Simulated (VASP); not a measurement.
Wanted: the native input for a VASP 6.6.1 run.

```
Task                   : single point
Functional             : PBE
Potentials or basis    : VASP PAW PBE potentials, release 64 (Cr_pv)
Cutoff                 : 520 eV
k mesh                 : 22 × 22 × 22
Occupations            : gaussian, width 0.15 eV
Spin                   : no spin polarisation
Dipole correction      : no
Further INCAR settings : ALGO = Normal; EDIFF = 1e-06; NBANDS = 12
```

The structure of Cr lies in POSCAR:

```
Cr
1.0
    0.0000000000      1.8400000000      1.8400000000
    1.8400000000      0.0000000000      1.8400000000
    1.8400000000      1.8400000000      0.0000000000
Cr
1
Direct
    0.0000000000      0.0000000000      0.0000000000
```

The input as run:

INCAR

```
ALGO = Normal
EDIFF = 1E-6
ENCUT = 520
GGA = PE
ISIF = 2
ISMEAR = 0
LASPH = True
LCHARG = False
LREAL = False
LWAVE = False
NBANDS = 12
NELM = 100
PREC = Accurate
SIGMA = 0.15
```

KPOINTS

```
k-points
0
Gamma
  22 22 22
```

Potentials or basis: VASP PAW PBE potentials, release 64 (Cr_pv).

Command:

```console
$ cat potpaw_PBE.64/Cr_pv/POTCAR > POTCAR
$ mpirun -np 1 vasp_std > vasp.out
```

Results of the run:

```json
{
 "Pressure": "-10.5 GPa",
 "Band gap on the k mesh": "zero (band 6 reaches 12.03 eV, above the bottom of band 7 at 9.30 eV)"
}
```

Caveat: the run has no spin polarisation.

Run time: 57 s on 1 thread of Intel Xeon 8259CL (shared host), peak memory 0.16 GiB.
